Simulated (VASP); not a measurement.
# Ga3AsP2 (Imm2) in VASP: settings compared, part 2 of 3

VASP 6.6.1. Earlier steps stand in the parts before.

### Step 3. Single point, PBE

This run uses another cell than the first one, of 21.76 Å³/atom.

INCAR

```
SYSTEM = Ga3AsP2
PREC = Accurate
ENCUT = 520
EDIFF = 1E-7
ISMEAR = -1
SIGMA = 0.02
LREAL = .False.
LASPH = .True.
NELM = 80
ALGO = Normal
ISIF = 2
LWAVE = .False.
LCHARG = .False.
GGA = PE
NBANDS = 36
```

KPOINTS

```
regular mesh
0
Gamma
  8 8 8
  0 0 0
```

POSCAR

```
Ga3AsP2
1.0
   -1.9739359026      5.9219837102      2.7918459093
    1.9739359026     -5.9219837102      2.7918459093
    1.9739359026      5.9219837102     -2.7918459093
P Ga As
2 3 1
Direct
    0.3328875923      0.0003382929      0.3325492994
    0.6677889935      0.0003382929      0.6674507006
    0.5727725955      0.7440926431      0.8286799524
    0.9154126908      0.7440926431      0.1713200476
    0.2619508001      0.7619508001      0.5000000000
   -0.0008126722     -0.0008126722      0.0000000000
```

Potentials or basis: VASP PAW PBE potentials, release 64 (P, Ga_d, As).

On the command line:

```sh
> cat potpaw_PBE.64/P/POTCAR potpaw_PBE.64/Ga_d/POTCAR potpaw_PBE.64/As/POTCAR > POTCAR
> mpirun -np 1 vasp_std > vasp.out
```

OUTCAR:

```text
SYSTEM = Ga3AsP2
   PREC = Accurate
   ENCUT = 520
   EDIFF = 1E-7
   ISMEAR = -1
   LREAL = .False.
   LASPH = .True.
   NELM = 80
   ISIF = 2
   GGA = PE

 ion  position               nearest neighbor table
   1  0.333  0.000  0.333-   4 2.39   5 2.39   3 2.40   3 2.40
   2  0.668  0.000  0.667-   3 2.39   5 2.39   4 2.40   4 2.40
   3  0.573  0.744  0.829-   2 2.39   1 2.40   1 2.40   6 2.48
   4  0.915  0.744  0.171-   1 2.39   2 2.40   2 2.40   6 2.48
   5  0.262  0.762  0.500-   1 2.39   2 2.39   6 2.46   6 2.46
   6  0.999  0.999  0.000-   5 2.46   5 2.46   3 2.48   4 2.48

  LATTYP: Found a body centered orthorhombic cell.
 ALAT       =     3.9478718052
 B/A-ratio  =     1.4143548965
 C/A-ratio  =     3.0000891632

  Lattice vectors:

 A1 = (  -1.9739359026,   5.9219837102,  -2.7918459093)
 A2 = (   1.9739359026,   5.9219837102,   2.7918459093)
 A3 = (   1.9739359026,  -5.9219837102,  -2.7918459093)

Analysis of symmetry for initial positions (statically):
=====================================================================
 Subroutine PRICEL returns:
 Original cell was already a primitive cell.

 Routine SETGRP: Setting up the symmetry group for a
 body centered orthorhombic supercell.

 Subroutine GETGRP returns: Found  4 space group operations
 (whereof  4 operations were pure point group operations)
 out of a pool of  8 trial point group operations.

The static configuration has the point symmetry C_2v.

Analysis of symmetry for dynamics (positions and initial velocities):
=====================================================================
 Subroutine PRICEL returns:
 Original cell was already a primitive cell.

 Routine SETGRP: Setting up the symmetry group for a
 body centered orthorhombic supercell.

 Subroutine GETGRP returns: Found  4 space group operations
 (whereof  4 operations were pure point group operations)
 out of a pool of  8 trial point group operations.

The dynamic configuration has the point symmetry C_2v.

 Subroutine INISYM returns: Found  4 space group operations
 (whereof  4 operations are pure point group operations),
 and found     1 'primitive' translations

----------------------------------------------------------------------------------------

                                     Primitive cell

  volume of cell :     130.5424

  direct lattice vectors                    reciprocal lattice vectors
    -1.973935903  5.921983710  2.791845909     0.000000000  0.084431168  0.179092979
     1.973935903 -5.921983710  2.791845909     0.253301031  0.000000000  0.179092979
     1.973935903  5.921983710 -2.791845909     0.253301031  0.084431168  0.000000000

  length of vectors
     6.838180869  6.838180869  6.838180869     0.197997265  0.310218806  0.267001937

  position of ions in fractional coordinates (direct lattice)
     0.332887592  0.000338293  0.332549299
     0.667788993  0.000338293  0.667450701
     0.572772595  0.744092643  0.828679952
     0.915412691  0.744092643  0.171320048
     0.261950800  0.761950800  0.500000000
     0.999187328  0.999187328  0.000000000

  ion indices of the primitive-cell ions
   primitive index   ion index
[... 30 lines left out ...]

 Found     95 irreducible k-points:

 Following reciprocal coordinates:
            Coordinates               Weight
  0.000000  0.000000  0.000000      1.000000
  0.125000  0.000000 -0.000000      4.000000
  0.250000  0.000000 -0.000000      4.000000
  0.375000  0.000000 -0.000000      4.000000
  0.500000  0.000000 -0.000000      2.000000
  0.000000  0.125000  0.000000      4.000000
[... 16 lines left out ...]
  0.125000  0.375000  0.000000      8.000000
  0.250000  0.375000  0.000000      8.000000
 [... further k-points ...]
   k-points           NKPTS =     95   k-points in BZ     NKDIM =     95   number of bands    NBANDS=     36
   number of dos      NEDOS =    301   number of ions     NIONS =      6
   total plane-waves  NPLWV = 157464
   dimension x,y,z NGX =    54 NGY =   54 NGZ =   54
   dimension x,y,z NGXF=   108 NGYF=  108 NGZF=  108
   ions per type =               2   3   1
   NGX,Y,Z   is equivalent  to a cutoff of  13.13, 13.13, 13.13 a.u.
   NGXF,Y,Z  is equivalent  to a cutoff of  26.26, 26.26, 26.26 a.u.
 SYSTEM =  Ga3AsP2
   PREC   = accura    normal or accurate (medium, high low for compatibility)
   ISTART =      0    job   : 0-new  1-cont  2-samecut
   ICHARG =      2    charge: 1-file 2-atom 10-const
   ISPIN  =      1    spin polarized calculation?
   LNONCOLLINEAR =      F non collinear calculations
   LSORBIT =      F    spin-orbit coupling
   LASPH  =      T    aspherical Exc in radial PAW
   ENCUT  =  520.0 eV  38.22 Ry    6.18 a.u.  12.71 12.71 12.71*2*pi/ulx,y,z
   NELM   =     80;   NELMIN=  2; NELMDL= -5     # of ELM steps
   EDIFF  = 0.1E-06   stopping-criterion for ELM
   LREAL  =      F    real-space projection
   EDIFFG = 0.1E-05   stopping-criterion for IOM
   NSW    =      0    number of steps for IOM
   IBRION =     -1    ionic relax: 0-MD 1-quasi-New 2-CG
   NFREE  =      0    steps in history (QN), initial steepest desc. (CG)
   ISIF   =      2    stress and relaxation
   ISYM   =      2    0-nonsym 1-usesym 2-fastsym
   POTIM  = 0.5000    time-step for ionic-motion
   TEBEG  =    0.0;   TEEND  =   0.0 temperature during run
   PSTRESS=    0.0 pullay stress
   NELECT =      54.0000    total number of electrons
   NUPDOWN=      -1.0000    fix difference up-down
   EMIN   =  10.00;   EMAX   =-10.00  energy-range for DOS
   EFERMI =   0.00;   METHOD = LEGACY
   ISMEAR =    -1;   SIGMA  =   0.02  broadening in eV -4-tet -1-fermi 0-gaus
   EFERMI_NEDOS =   21; number of points for ismear=-14 and -15
   IALGO  =     38    algorithm
   IMIX   =      4    mixing-type and parameters
     AMIX     =   0.40;   BMIX     =  1.00
     AMIX_MAG =   1.60;   BMIX_MAG =  1.00
  volume/ion in A,a.u.               =      21.76       146.82
  Fermi-wavevector in a.u.,A,eV,Ry     =   1.219801  2.305089 20.244293  1.487914
  Thomas-Fermi vector in A             =   2.355040
   LORBIT       =      0    0 simple, 1 ext, 2 COOP (PROOUT), +10 PAW based schemes
   GGA     = PE    functional components
   LHFCALC =     F    Hartree Fock is set to
   AEXX    =    0.0000 exact exchange contribution
   IVDW    =     0    specifies the selected vdW correction
   LEPSILON=     F    determine dielectric tensor
   LRPA    =     F    only Hartree local field effects (RPA)
 non-spin polarized calculation
  energy-cutoff  :      520.00
  volume of cell :      130.54
 maximum number of plane-waves:      3536
 NGX is ok and might be reduce to    54
   NGX = 25   NGY = 25   NGZ = 25

 number of electron      53.9999994 magnetization

 Free energy of the ion-electron system (eV)
  ---------------------------------------------------
  ext. energy  EPLUGINS =         0.00000000
  ---------------------------------------------------
  free energy    TOTEN  =       -26.49838079 eV

  energy without entropy =      -26.49838079  energy(sigma->0) =      -26.49838079

 E-fermi :   4.4701     XC(G=0):  -9.5938

 val. band max:        4.1056345752   @ k =   0.0000   0.0000   0.0000
 cond. band min:       5.1491938622   @ k =   0.0000   0.0000   0.0000
 fundamental gap:      1.0435592869
 Fermi energy:         4.4701357063

 k-point     1 :       0.0000    0.0000    0.0000
  band No.  band energies     occupation
      1     -10.6201      2.00000
      2     -10.6118      2.00000
      3     -10.5400      2.00000
      4     -10.5399      2.00000
      5     -10.5331      2.00000
      6     -10.5049      2.00000
[... 925 lines left out ...]
     35       9.5075      0.00000
     36       9.7323      0.00000

 [... further k-points ...]

------------------------ aborting loop because EDIFF is reached ----------------------------------------

  FORCE on cell =-STRESS in cart. coord.  units (eV):
  Direction    XX          YY          ZZ          XY          YZ          ZX
  --------------------------------------------------------------------------------------
  -------------------------------------------------------------------------------------
  Total        0.0506613      0.0481401      0.0500616      0.0000000      0.0000000      0.0000000
  in kB        0.6217777      0.5908341      0.6144171      0.0000000      0.0000000      0.0000000
  external PRESSURE =       0.6090096 kB  Pullay stress =       0.0000000 kB

 VOLUME and BASIS-vectors are now :
 -----------------------------------------------------------------------------
  energy-cutoff  :      520.00
  volume of cell :      130.54
      direct lattice vectors                 reciprocal lattice vectors
    -1.973935903  5.921983710  2.791845909     0.000000000  0.084431168  0.179092979
     1.973935903 -5.921983710  2.791845909     0.253301031  0.000000000  0.179092979
     1.973935903  5.921983710 -2.791845909     0.253301031  0.084431168  0.000000000

 POSITION                                       TOTAL-FORCE (eV/Angst)
 -----------------------------------------------------------------------------------
      0.00000      3.93870      0.00189         0.000000     -0.000537     -0.000946
      0.00000      7.90526      0.00189         0.000000      0.000537     -0.000946
      1.97394      3.89287      1.36294         0.000000     -0.011606     -0.007170
     -0.00000      2.02911      4.15478        -0.000000      0.011606     -0.007170
      1.97394      0.00000      1.46265        -0.000000      0.000000      0.017033
      0.00000      0.00000      5.57915         0.000000     -0.000000     -0.000800
 -----------------------------------------------------------------------------------
    total drift:                                0.000000     -0.000002      0.000057

  FREE ENERGIE OF THE ION-ELECTRON SYSTEM (eV)
  ---------------------------------------------------
  free  energy   TOTEN  =       -26.4983807883 eV

  energy  without entropy=      -26.4983807883  energy(sigma->0) =      -26.49838079
```

OSZICAR:

```text
N       E                     dE             d eps       ncg     rms          rms(c)
DAV:   1     0.426272370643E+03    0.42627E+03   -0.25209E+04  7100   0.218E+03
DAV:   2     0.350591652256E+02   -0.39121E+03   -0.37649E+03  7288   0.531E+02
DAV:   3    -0.241461967232E+02   -0.59205E+02   -0.57856E+02  8064   0.153E+02
DAV:   4    -0.270871730512E+02   -0.29410E+01   -0.29238E+01  8460   0.341E+01
DAV:   5    -0.271668817158E+02   -0.79709E-01   -0.79605E-01  9032   0.542E+00    0.648E+00
DAV:   6    -0.265519169264E+02    0.61496E+00   -0.11335E+00  9780   0.126E+01    0.383E+00
DAV:   7    -0.264963768558E+02    0.55540E-01   -0.52728E-01  7764   0.332E+00    0.161E+00
DAV:   8    -0.264988592463E+02   -0.24824E-02   -0.95812E-02  8708   0.373E+00    0.204E-01
DAV:   9    -0.264977194412E+02    0.11398E-02   -0.14674E-02  9324   0.197E+00    0.914E-02
DAV:  10    -0.264980745076E+02   -0.35507E-03   -0.21788E-03  8512   0.567E-01    0.526E-02
DAV:  11    -0.264983384820E+02   -0.26397E-03   -0.51850E-04  7912   0.294E-01    0.249E-02
DAV:  12    -0.264983724006E+02   -0.33919E-04   -0.10167E-04  8164   0.155E-01    0.108E-02
DAV:  13    -0.264983801383E+02   -0.77377E-05   -0.31427E-05  8540   0.576E-02    0.479E-03
DAV:  14    -0.264983806039E+02   -0.46555E-06   -0.33541E-06  9364   0.307E-02    0.187E-03
DAV:  15    -0.264983807590E+02   -0.15516E-06   -0.10054E-06  8612   0.101E-02    0.741E-04
DAV:  16    -0.264983807883E+02   -0.29266E-07   -0.85082E-08  4544   0.392E-03
   1 F= -.26498381E+02 E0= -.26498381E+02  d E =-.339962E-10
```

It took 14 min on 1 thread of AMD EPYC 7R13 (Zen 3), shared host; peak memory 0.63 GiB.

Results:

```
Free energy            : -26.4984 eV
Pressure               : 0.1 GPa
Largest force          : 0.017 eV/Å
Band gap on the k mesh : 1.04 eV
```

Forces in eV/Å, atoms in the order of the input:
```
P    0.000 -0.001 -0.001
P    0.000  0.001 -0.001
Ga   0.000 -0.012 -0.007
Ga   0.000  0.012 -0.007
Ga   0.000  0.000  0.017
As   0.000  0.000 -0.001
```

A k mesh can miss the band edges.

### Step 4. Single point, r2SCAN

POSCAR

```
Ga3AsP2
1.0
   -1.9520172774      5.8562302377      2.7607697344
    1.9520172774     -5.8562302377      2.7607697344
    1.9520172774      5.8562302377     -2.7607697344
P Ga As
2 3 1
Direct
    0.3329121561      0.0003232281      0.3325889280
    0.6677343002      0.0003232281      0.6674110720
    0.5733769434      0.7443968036      0.8289801398
    0.9154166638      0.7443968036      0.1710198602
    0.2613419861      0.7613419861      0.5000000000
   -0.0007820496     -0.0007820496      0.0000000000
```

INCAR.step1

```
PREC = Accurate
ENCUT = 520
ISMEAR = 0
SIGMA = 0.01
LREAL = False
LASPH = True
NELM = 100
NBANDS = 36
GGA = PE
ALGO = Normal
EDIFF = 1E-4
LWAVE = True
LCHARG = False
```

INCAR.step2

```
PREC = Accurate
ENCUT = 520
EDIFF = 1E-6
ISMEAR = 0
SIGMA = 0.01
LREAL = False
LASPH = True
NELM = 100
ALGO = Normal
ISIF = 2
LWAVE = False
LCHARG = False
METAGGA = R2SCAN
LMIXTAU = True
NBANDS = 36
ISTART = 1
```

KPOINTS

```
regular mesh
0
Gamma
  8 8 8
```

Potentials or basis: VASP PAW PBE potentials, release 64 (P, Ga_d, As).

On the command line:

```sh
> cat potpaw_PBE.64/P/POTCAR potpaw_PBE.64/Ga_d/POTCAR potpaw_PBE.64/As/POTCAR > POTCAR
> cp INCAR.step1 INCAR
> mpirun -np 1 vasp_std > vasp.out
> cp INCAR.step2 INCAR
> mpirun -np 1 vasp_std > vasp.out
```

OUTCAR:

```text
PREC = Accurate
   ENCUT = 520
   EDIFF = 1E-6
   ISMEAR = 0
   LREAL = False
   LASPH = True
   NELM = 100
   ISIF = 2
   METAGGA = R2SCAN
   ISTART = 1

 ion  position               nearest neighbor table
   1  0.333  0.000  0.333-   4 2.36   5 2.36   3 2.37   3 2.37
   2  0.668  0.000  0.667-   3 2.36   5 2.36   4 2.37   4 2.37
   3  0.573  0.744  0.829-   2 2.36   1 2.37   1 2.37   6 2.45
   4  0.915  0.744  0.171-   1 2.36   2 2.37   2 2.37   6 2.45
   5  0.261  0.761  0.500-   1 2.36   2 2.36   6 2.43   6 2.43
   6  0.999  0.999  0.000-   5 2.43   5 2.43   3 2.45   4 2.45

  LATTYP: Found a body centered orthorhombic cell.
 ALAT       =     3.9040345548
 B/A-ratio  =     1.4143162391
 C/A-ratio  =     3.0000913955

  Lattice vectors:

 A1 = (  -1.9520172774,   5.8562302377,  -2.7607697344)
 A2 = (   1.9520172774,   5.8562302377,   2.7607697344)
 A3 = (   1.9520172774,  -5.8562302377,  -2.7607697344)

Analysis of symmetry for initial positions (statically):
=====================================================================
 Subroutine PRICEL returns:
 Original cell was already a primitive cell.

 Routine SETGRP: Setting up the symmetry group for a
[... 180 lines left out ...]
 fundamental gap:      1.7405667045
 Fermi energy:         4.2917513059

 k-point     1 :       0.0000    0.0000    0.0000
  band No.  band energies     occupation
      1     -11.0162      2.00000
      2     -11.0070      2.00000
      3     -10.9129      2.00000
      4     -10.9114      2.00000
      5     -10.9065      2.00000
      6     -10.8702      2.00000
[... 925 lines left out ...]
     35      10.0687      0.00000
     36      10.3131      0.00000

 [... further k-points ...]

------------------------ aborting loop because EDIFF is reached ----------------------------------------

  FORCE on cell =-STRESS in cart. coord.  units (eV):
  Direction    XX          YY          ZZ          XY          YZ          ZX
  --------------------------------------------------------------------------------------
  -------------------------------------------------------------------------------------
  Total        0.0151044      0.0037238      0.0195109      0.0000000      0.0000000      0.0000000
  in kB        0.1917004      0.0472608      0.2476253      0.0000000      0.0000000      0.0000000
  external PRESSURE =       0.1621955 kB  Pullay stress =       0.0000000 kB

 VOLUME and BASIS-vectors are now :
 -----------------------------------------------------------------------------
  energy-cutoff  :      520.00
  volume of cell :      126.24
      direct lattice vectors                 reciprocal lattice vectors
    -1.952017277  5.856230238  2.760769734     0.000000000  0.085379157  0.181108911
     1.952017277 -5.856230238  2.760769734     0.256145274  0.000000000  0.181108911
     1.952017277  5.856230238 -2.760769734     0.256145274  0.085379157  0.000000000

 POSITION                                       TOTAL-FORCE (eV/Angst)
 -----------------------------------------------------------------------------------
      0.00000      3.89543      0.00178         0.000000     -0.002050     -0.004058
     -0.00000      7.81703      0.00178        -0.000000      0.002050     -0.004058
      1.95202      3.85317      1.34945         0.000000     -0.011917      0.000571
     -0.00000      2.00306      4.11022        -0.000000      0.011917      0.000571
      1.95202      0.00000      1.44301        -0.000000     -0.000000      0.007203
      0.00000      0.00000      5.51722        -0.000000     -0.000000     -0.000230
 -----------------------------------------------------------------------------------
    total drift:                               -0.000029     -0.000122      0.014288

  FREE ENERGIE OF THE ION-ELECTRON SYSTEM (eV)
  ---------------------------------------------------
  free  energy   TOTEN  =       -69.9576164871 eV

  energy  without entropy=      -69.9576164871  energy(sigma->0) =      -69.95761649
```

OSZICAR.step1:

```text
N       E                     dE             d eps       ncg     rms          rms(c)
DAV:   1     0.429852500942E+03    0.42985E+03   -0.25258E+04  7112   0.222E+03
DAV:   2     0.359630008586E+02   -0.39389E+03   -0.37927E+03  7224   0.536E+02
DAV:   3    -0.241109006188E+02   -0.60074E+02   -0.58564E+02  8092   0.153E+02
DAV:   4    -0.270723571141E+02   -0.29615E+01   -0.29451E+01  8376   0.341E+01
DAV:   5    -0.271563398312E+02   -0.83983E-01   -0.83866E-01  9088   0.554E+00    0.672E+00
DAV:   6    -0.265232577436E+02    0.63308E+00   -0.11420E+00  9816   0.130E+01    0.400E+00
DAV:   7    -0.264606458932E+02    0.62612E-01   -0.55867E-01  7724   0.348E+00    0.164E+00
DAV:   8    -0.264631021987E+02   -0.24563E-02   -0.10282E-01  8612   0.388E+00    0.226E-01
DAV:   9    -0.264620009261E+02    0.11013E-02   -0.15829E-02  9364   0.211E+00    0.877E-02
DAV:  10    -0.264623232714E+02   -0.32235E-03   -0.23256E-03  8652   0.611E-01    0.509E-02
DAV:  11    -0.264625577839E+02   -0.23451E-03   -0.48907E-04  7336   0.279E-01    0.242E-02
DAV:  12    -0.264625916035E+02   -0.33820E-04   -0.10079E-04  5156   0.154E-01
   1 F= -.26462592E+02 E0= -.26462592E+02  d E =-.173095E-16
```

Wall time 24 min (1 thread of Intel Xeon 6975P-C (Granite Rapids), shared host); peak memory 0.64 GiB.

Results:

```yaml
Free_energy: -69.9576 eV
Pressure: 0.0 GPa
Largest_force: 0.012 eV/Å
Band_gap_on_the_k_mesh: 1.74 eV (least direct gap 1.82 eV)
```

Forces in eV/Å, atoms in the order of the input:
```
P    0.000 -0.002 -0.004
P    0.000  0.002 -0.004
Ga   0.000 -0.012  0.001
Ga   0.000  0.012  0.001
Ga   0.000  0.000  0.007
As   0.000  0.000  0.000
```

Levels at points of the mesh, in eV from the valence-band top:
| k point | band 25 | band 26 | band 27 | band 28 | band 29 | band 30 |
| --- | --- | --- | --- | --- | --- | --- |
| (0.00, 0.00, 0.00) | -0.06 | -0.05 | 0.00 | 1.82 | 2.48 | 2.87 |
| (0.50, 0.00, 0.00) | -1.67 | -1.21 | -1.02 | 1.74 | 2.84 | 3.08 |
| (0.00, 0.50, 0.00) | -2.53 | -1.22 | -1.21 | 1.75 | 4.10 | 4.16 |
| (0.50, 0.50, 0.00) | -2.81 | -2.26 | -2.03 | 1.80 | 2.00 | 3.84 |
| (0.50, 0.50, 0.50) | -2.15 | -0.80 | -0.33 | 1.80 | 1.97 | 3.25 |

Caveat: the PAW data sets were made with another functional, which shifts forces and pressure a little. A k mesh can miss the band edges.

(Part 2 of 3 ends here.)
